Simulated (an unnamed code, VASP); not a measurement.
# Si: VASP beside the unnamed code

Contents of POSCAR:

```
Si
1.0
   -0.0755118157      2.7282706468      2.7282706468
    2.7282706468     -0.0755118157      2.7282706468
    2.7282706468      2.7282706468     -0.0755118157
Si
2
Direct
   -0.0016041212     -0.0016041212     -0.0016041212
    0.2516041212      0.2516041212      0.2516041212
```

File INCAR.step1:

```
SYSTEM = Si
PREC = Accurate
ENCUT = 520
EDIFF = 1E-5
ISMEAR = 0
SIGMA = 0.01
LREAL = .FALSE.
LASPH = .TRUE.
NELM = 60
ALGO = Normal
ISIF = 2
LWAVE = .TRUE.
GGA = PE
NBANDS = 11
```

File INCAR.step2:

```
SYSTEM = Si
PREC = Accurate
ENCUT = 520
EDIFF = 1E-6
ISMEAR = 0
SIGMA = 0.01
LREAL = .FALSE.
LASPH = .TRUE.
NELM = 60
ALGO = Normal
ISIF = 2
LWAVE = .FALSE.
LCHARG = .TRUE.
GGA = PE
LHFCALC = .TRUE.
HFSCREEN = 0.2079
PRECFOCK = Normal
LELF = .TRUE.
LVHAR = .TRUE.
ISTART = 1
NBANDS = 11
```

File KPOINTS:

```
Automatic mesh
0
G
  6 6 6
  0 0 0
```

Input for the unnamed code:

```yaml
crystal:
  lattice:
    - [-0.0755118157, 2.7282706468, 2.7282706468]
    - [2.7282706468, -0.0755118157, 2.7282706468]
    - [2.7282706468, 2.7282706468, -0.0755118157]
  atoms:
    - { symbol: Si, position: [-0.0016041212, -0.0016041212, -0.0016041212] }
    - { symbol: Si, position: [0.2516041212, 0.2516041212, 0.2516041212] }
kpoints:
  mp_grid: { grid: [6, 6, 6] }
  band_path:
    path:
      - [0.0, 0.0, 0.0]
      - [0.5, 0.0, 0.5]
      - [0.625, 0.25, 0.625]
      - [0.375, 0.375, 0.75]
      - [0.5, 0.5, 0.5]
      - [0.5, 0.25, 0.75]
      - [-0.002604, 0.440104, 0.440104]
    npoints: 1
hamiltonian:
  xc: hse06
scf:
  occupations: { method: fixed }
  n_extra_bands: 4
output:
  forces: true
  stress: true
  eigenvalues: true
```

Change from the starting cell: epitaxial_111 strain +3.0%.

Alike in both runs: task single point; functional HSE06; k mesh 6 × 6 × 6; no spin polarisation.

|  | VASP | unnamed code |
| --- | --- | --- |
| version | VASP 6.6.1 | unnamed code |
| potentials or method | VASP PAW PBE potentials, release 64 (Si) | plane waves, PAW |
| plane-wave cutoff (eV) | 520 | 420 |
| occupations | gaussian, width 0.01 eV | fixed |
| valence electrons in the cell | 8 | 8 |

|  | VASP | unnamed code | unnamed code less VASP |
| --- | --- | --- | --- |
| gap on the k mesh at the Fermi level (eV) | 0.99 | 0.98 | -0.009 |
| pressure (GPa) | -4.7 | -4.4 | +0.30 |
| traceless stress, the component that is largest in VASP (GPa) | 2.10 | 2.09 | -0.010 |

The unnamed code's warnings: stress exchange threshold loose, stress scf threshold loose.

Cost of the runs:

|  | VASP | unnamed code |
| --- | --- | --- |
| wall time | not given | 20 s |
| run on | 1 core | 2 threads |
| processor | Intel Xeon 8259CL | AMD EPYC 7R13 (Zen 3) |
| GPUs | none | 1 NVIDIA H100 GPU |
| launch command | `mpirun -np 1 vasp_std > vasp.out` | not recorded |

Each run was timed once on a shared host, so it is rough. A run may also have computed things that aren't shown. The unnamed code was a development build.
